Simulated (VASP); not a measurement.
Sc:

```
Sc
1.0
     0.00000    2.26000    2.26000
     2.26000    0.00000    2.26000
     2.26000    2.26000    0.00000
Sc
1
Direct
  0.00000 0.00000 0.00000
```

This isn't the form of Sc at room conditions, which is hcp.

- Program: VASP 6.6.1
- Task: relaxation of cell and atoms
- Functional: r2SCAN
- Potentials or basis: VASP PAW PBE potentials, release 64 (Sc_sv)
- Cutoff: 600 eV
- k mesh: 10 × 10 × 10
- Occupations: fermi-dirac, width 0.05 eV
- Spin: no spin polarisation

At the start: pressure 5.2 GPa; volume 23.09 Å³/atom.

**Question.** How do energy, volume and symmetry change on relaxing?

**Answer.** Over 3 steps the energy falls by 32.7 meV/atom and the volume is 25.22 Å³/atom (+9.3 %); space group Fm-3m (No. 225, to 0.1 Å) before and after.

The path:
| step | energy change (eV) | largest force (eV/Å) | pressure (GPa) | volume (Å³) |
| --- | --- | --- | --- | --- |
| 1 | 0.0000 | 0.0000 | 5.17 | 23.09 |
| 2 | -0.0314 | 0.0000 | -0.84 | 25.66 |
| 3 | -0.0327 | 0.0000 | 0.00 | 25.22 |

Final structure:
```yaml
crystal:
  lattice:
    - [0.00000, 2.32772, 2.32772]
    - [2.32772, 0.00000, 2.32772]
    - [2.32772, 2.32772, 0.00000]
  atoms:
    - { symbol: Sc, position: [0.00000, 0.00000, 0.00000] }
```

Caveat: the PAW data sets were made with another functional, which shifts forces and pressure a little.

Cost: the r2SCAN cell relaxation behind this needed 2.1 min of wall time on one MPI rank of Intel Xeon Platinum 8124M (Skylake/Cascade Lake). The command was `mpirun -np 1 vasp_std > vasp.out`. The host was shared, so the time is rough.
